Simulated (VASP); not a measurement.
# Sb (Im-3m) in VASP: electric field gradients with LDA

Aim: the electric field gradients of Sb with LDA.

Program: VASP 6.6.1. These are calculated values, not measurements. Logs are shortened: lines on timing, memory, paths and dates and some standing lists are left out, and cuts for length are marked.

### 1 The cell of the first run

The structure is cubic, space group Im-3m (No. 229). The conventional cell has a = 3.791 Å, b = 3.791 Å, c = 3.791 Å, α = 90.00°, β = 90.00°, γ = 90.00°. Within 4.3 Å of Sb (site symmetry m-3m) lie 14 Sb at 3.28 to 3.79 Å.

This isn't the form of Sb at room conditions, which is rhombohedral.

### 2 Electric field gradients, LDA

INCAR reads:

```
SYSTEM = Sb
  PREC = Accurate
  ENCUT = 400
  EDIFF = 1E-8
  ISMEAR = -1
  SIGMA = 0.05
  LREAL = .FALSE.
  LASPH = .TRUE.
  NELM = 120
  ALGO = Normal
  ISIF = 2
  LWAVE = .FALSE.
  LCHARG = .FALSE.
  GGA = CA
  LEFG = .TRUE.
  NBANDS = 8
  GGA_COMPAT = .FALSE.
```

KPOINTS reads:

```
Automatic mesh
0
G
  17 17 17
  0 0 0
```

POSCAR reads:

```
Sb
1.0
   -1.8954189718      1.8954189718      1.8954189718
    1.8954189718     -1.8954189718      1.8954189718
    1.8954189718      1.8954189718     -1.8954189718
Sb
1
Direct
    0.0000000000      0.0000000000      0.0000000000
```

Potentials or basis: VASP PAW LDA potentials, release 64 (Sb).

Command:

```
$ cat potpaw_LDA.64/Sb/POTCAR > POTCAR
$ mpirun -np 1 vasp_std > vasp.out
```

OUTCAR:

```text
SYSTEM = Sb
   PREC = Accurate
   ENCUT = 400
   EDIFF = 1E-8
   ISMEAR = -1
   LREAL = .FALSE.
   LASPH = .TRUE.
   NELM = 120
   ISIF = 2
   GGA = CA

 ion  position               nearest neighbor table
   1  0.000  0.000  0.000-

  LATTYP: Found a body centered cubic cell.
 ALAT       =     3.7908379436

  Lattice vectors:

 A1 = (  -1.8954189718,   1.8954189718,   1.8954189718)
 A2 = (   1.8954189718,  -1.8954189718,   1.8954189718)
 A3 = (   1.8954189718,   1.8954189718,  -1.8954189718)

Analysis of symmetry for initial positions (statically):
=====================================================================
 Subroutine PRICEL returns:
 Original cell was already a primitive cell.

 Routine SETGRP: Setting up the symmetry group for a
 body centered cubic supercell.

 Subroutine GETGRP returns: Found 48 space group operations
 (whereof 48 operations were pure point group operations)
 out of a pool of 48 trial point group operations.

The static configuration has the point symmetry O_h .

Analysis of symmetry for dynamics (positions and initial velocities):
=====================================================================
 Subroutine PRICEL returns:
 Original cell was already a primitive cell.

 Routine SETGRP: Setting up the symmetry group for a
 body centered cubic supercell.

 Subroutine GETGRP returns: Found 48 space group operations
 (whereof 48 operations were pure point group operations)
 out of a pool of 48 trial point group operations.

The dynamic configuration has the point symmetry O_h .

 Subroutine INISYM returns: Found 48 space group operations
 (whereof 48 operations are pure point group operations),
 and found     1 'primitive' translations

----------------------------------------------------------------------------------------

                                     Primitive cell

  volume of cell :      27.2380

  direct lattice vectors                    reciprocal lattice vectors
    -1.895418972  1.895418972  1.895418972     0.000000000  0.263793920  0.263793920
     1.895418972 -1.895418972  1.895418972     0.263793920  0.000000000  0.263793920
     1.895418972  1.895418972 -1.895418972     0.263793920  0.263793920  0.000000000

  length of vectors
     3.282961961  3.282961961  3.282961961     0.373060939  0.373060939  0.373060939

  position of ions in fractional coordinates (direct lattice)
     0.000000000  0.000000000  0.000000000

  ion indices of the primitive-cell ions
   primitive index   ion index
                 1           1

----------------------------------------------------------------------------------------

 KPOINTS: Automatic mesh

Automatic generation of k-mesh.
 Grid dimensions read from file:
 generate k-points for:   17   17   17

 Generating k-lattice:

  Cartesian coordinates                     Fractional coordinates (reciprocal lattice)
     0.000000000  0.015517289  0.015517289     0.058823529  0.000000000  0.000000000
     0.015517289  0.000000000  0.015517289     0.000000000  0.058823529  0.000000000
     0.015517289  0.015517289  0.000000000     0.000000000  0.000000000  0.058823529

  Length of vectors
     0.021944761  0.021944761  0.021944761

  Shift w.r.t. Gamma in fractional coordinates (k-lattice)
     0.000000000  0.000000000  0.000000000

 Subroutine IBZKPT returns following result:
 ===========================================

 Found    165 irreducible k-points:

 Following reciprocal coordinates:
            Coordinates               Weight
  0.000000  0.000000  0.000000      1.000000
  0.058824  0.000000  0.000000     12.000000
  0.117647  0.000000  0.000000     12.000000
  0.176471  0.000000  0.000000     12.000000
  0.235294  0.000000  0.000000     12.000000
  0.294118  0.000000  0.000000     12.000000
[... 16 lines left out ...]
  0.411765  0.117647  0.000000     48.000000
  0.176471  0.176471  0.000000     24.000000
 [... further k-points ...]
   k-points           NKPTS =    165   k-points in BZ     NKDIM =    165   number of bands    NBANDS=      8
   number of dos      NEDOS =    301   number of ions     NIONS =      1
   total plane-waves  NPLWV =  13824
   dimension x,y,z NGX =    24 NGY =   24 NGZ =   24
   dimension x,y,z NGXF=    48 NGYF=   48 NGZF=   48
   ions per type =               1
   NGX,Y,Z   is equivalent  to a cutoff of  12.15, 12.15, 12.15 a.u.
   NGXF,Y,Z  is equivalent  to a cutoff of  24.31, 24.31, 24.31 a.u.
 SYSTEM =  Sb
   PREC   = accura    normal or accurate (medium, high low for compatibility)
   ISTART =      0    job   : 0-new  1-cont  2-samecut
   ICHARG =      2    charge: 1-file 2-atom 10-const
   ISPIN  =      1    spin polarized calculation?
   LNONCOLLINEAR =      F non collinear calculations
   LSORBIT =      F    spin-orbit coupling
   LASPH  =      T    aspherical Exc in radial PAW
   ENCUT  =  400.0 eV  29.40 Ry    5.42 a.u.   5.35  5.35  5.35*2*pi/ulx,y,z
   NELM   =    120;   NELMIN=  2; NELMDL= -5     # of ELM steps
   EDIFF  = 0.1E-07   stopping-criterion for ELM
   LREAL  =      F    real-space projection
   EDIFFG = 0.1E-06   stopping-criterion for IOM
   NSW    =      0    number of steps for IOM
   IBRION =     -1    ionic relax: 0-MD 1-quasi-New 2-CG
   NFREE  =      0    steps in history (QN), initial steepest desc. (CG)
   ISIF   =      2    stress and relaxation
   ISYM   =      2    0-nonsym 1-usesym 2-fastsym
   POTIM  = 0.5000    time-step for ionic-motion
   TEBEG  =    0.0;   TEEND  =   0.0 temperature during run
   PSTRESS=    0.0 pullay stress
   NELECT =       5.0000    total number of electrons
   NUPDOWN=      -1.0000    fix difference up-down
   EMIN   =  10.00;   EMAX   =-10.00  energy-range for DOS
   EFERMI =   0.00;   METHOD = LEGACY
   ISMEAR =    -1;   SIGMA  =   0.05  broadening in eV -4-tet -1-fermi 0-gaus
   EFERMI_NEDOS =   21; number of points for ismear=-14 and -15
   IALGO  =     38    algorithm
   IMIX   =      4    mixing-type and parameters
     AMIX     =   0.40;   BMIX     =  1.00
     AMIX_MAG =   1.60;   BMIX_MAG =  1.00
  volume/ion in A,a.u.               =      27.24       183.81
  Fermi-wavevector in a.u.,A,eV,Ry     =   0.930407  1.758214 11.777980  0.865657
  Thomas-Fermi vector in A             =   2.056792
   LORBIT       =      0    0 simple, 1 ext, 2 COOP (PROOUT), +10 PAW based schemes
   GGA     = CA    functional components
   LHFCALC =     F    Hartree Fock is set to
   AEXX    =    0.0000 exact exchange contribution
   IVDW    =     0    specifies the selected vdW correction
   LEPSILON=     F    determine dielectric tensor
   LRPA    =     F    only Hartree local field effects (RPA)
 non-spin polarized calculation
  energy-cutoff  :      400.00
  volume of cell :       27.24
 maximum number of plane-waves:       531
 NGX is ok and might be reduce to    24
   NGX = 11   NGY = 11   NGZ = 11

 number of electron       5.0000000 magnetization

 Free energy of the ion-electron system (eV)
  ---------------------------------------------------
  ext. energy  EPLUGINS =         0.00000000
  ---------------------------------------------------
  free energy    TOTEN  =        -4.60116009 eV

  energy without entropy =       -4.59418047  energy(sigma->0) =       -4.59767028

 E-fermi :   8.1852     XC(G=0): -10.3216

 val. band max:        8.1685824875   @ k =  -0.3529   0.3529   0.2353
 cond. band min:       8.1940709025   @ k =   0.2353   0.1176   0.1176
 fundamental gap:      0.0254884150
 Fermi energy:         8.1851897052

 k-point     1 :       0.0000    0.0000    0.0000
  band No.  band energies     occupation
      1      -4.5897      2.00000
      2      13.4789      0.00000
      3      13.4789      0.00000
      4      13.4789      0.00000
      5      18.4445      0.00000
      6      18.4445      0.00000
      7      18.4445      0.00000
      8      20.0353      0.00000

 k-point     2 :       0.0588    0.0000    0.0000
  band No.  band energies     occupation
      1      -4.5183      2.00000
      2      12.9112      0.00000
      3      13.2441      0.00000
      4      13.4214      0.00000
      5      18.0362      0.00000
      6      18.1065      0.00000
      7      18.7483      0.00000
      8      19.4227      0.00000
[... 221 lines left out ...]
 k-point    23 :       0.4118    0.1176    0.0000
  band No.  band energies     occupation
      1      -0.6011      2.00000
      2       3.0470      2.00000
      3       8.5215      0.00239
      4      11.0575      0.00000
      5      15.2511      0.00000
      6      16.9726      0.00000
      7      20.4531      0.00000
      8      21.5817      0.00000

 k-point    24 :       0.1765    0.1765    0.0000
  band No.  band energies     occupation
      1      -2.7066      2.00000
      2       7.0115      2.00000
      3       9.1451      0.00000
      4      11.6187      0.00000
      5      16.3046      0.00000
      6      17.1775      0.00000
      7      19.5844      0.00000
      8      20.5412      0.00000

 [... further k-points ...]
[... 5 lines left out ...]
  --------------------------------------------------------------------------------------
  -------------------------------------------------------------------------------------
  Total       -0.6766299     -0.6766299     -0.6766299      0.0000000     -0.0000000      0.0000000
  in kB      -39.8002801    -39.8002801    -39.8002801      0.0000000     -0.0000000      0.0000000
  external PRESSURE =     -39.8002801 kB  Pullay stress =       0.0000000 kB

 VOLUME and BASIS-vectors are now :
 -----------------------------------------------------------------------------
  energy-cutoff  :      400.00
  volume of cell :       27.24
      direct lattice vectors                 reciprocal lattice vectors
    -1.895418972  1.895418972  1.895418972     0.000000000  0.263793920  0.263793920
     1.895418972 -1.895418972  1.895418972     0.263793920  0.000000000  0.263793920
     1.895418972  1.895418972 -1.895418972     0.263793920  0.263793920  0.000000000

 POSITION                                       TOTAL-FORCE (eV/Angst)
 -----------------------------------------------------------------------------------
      0.00000      0.00000      0.00000        -0.000000     -0.000000     -0.000000
 -----------------------------------------------------------------------------------
    total drift:                                0.000000     -0.000000      0.000000

  FREE ENERGIE OF THE ION-ELECTRON SYSTEM (eV)
  ---------------------------------------------------
  free  energy   TOTEN  =        -4.6011600894 eV

  energy  without entropy=       -4.5941804740  energy(sigma->0) =       -4.59767028

 Electric field gradients (V/A^2)
---------------------------------------------------------------------
 ion       V_xx      V_yy      V_zz      V_xy      V_xz      V_yz
---------------------------------------------------------------------
   1      -0.000     0.000     0.000    -0.000    -0.000    -0.000
---------------------------------------------------------------------

 Electric field gradients after diagonalization (V/A^2)
 (convention: |V_zz| > |V_xx| > |V_yy|)
----------------------------------------------------------------------
 ion       V_xx      V_yy      V_zz     asymmetry (V_yy - V_xx)/ V_zz
----------------------------------------------------------------------
   1       0.000     0.000    -0.000       0.000
----------------------------------------------------------------------

           NMR quadrupolar parameters

 Cq : quadrupolar parameter    Cq=e*Q*V_zz/h
 eta: asymmetry parameters     (V_yy - V_xx)/ V_zz
 Q  : nuclear electric quadrupole moment in mb (millibarn)
----------------------------------------------------------------------
 ion       Cq(MHz)       eta       Q (mb)
----------------------------------------------------------------------
   1      -0.000       0.000       1.000
----------------------------------------------------------------------
```

Wall time 12 s (1 thread of Intel Xeon 8481C, shared host); peak memory 0.14 GiB.

What came out:

* Free energy: -4.6012 eV
* Pressure: -4.0 GPa
* Band gap on the k mesh: zero (an odd number of electrons rules out a gap without spin polarisation)
* Largest electric field gradient by atom: under 0.05 V/Å² on every atom

Caveat: the cell stands under tension; spin-orbit coupling is left out, which moves the levels of the heavy elements; an odd number of electrons without spin polarisation forces a metal; a magnetic or distorted state may lie lower.

The gap in the log of VASP goes by the Fermi energy; the results here count the filled bands.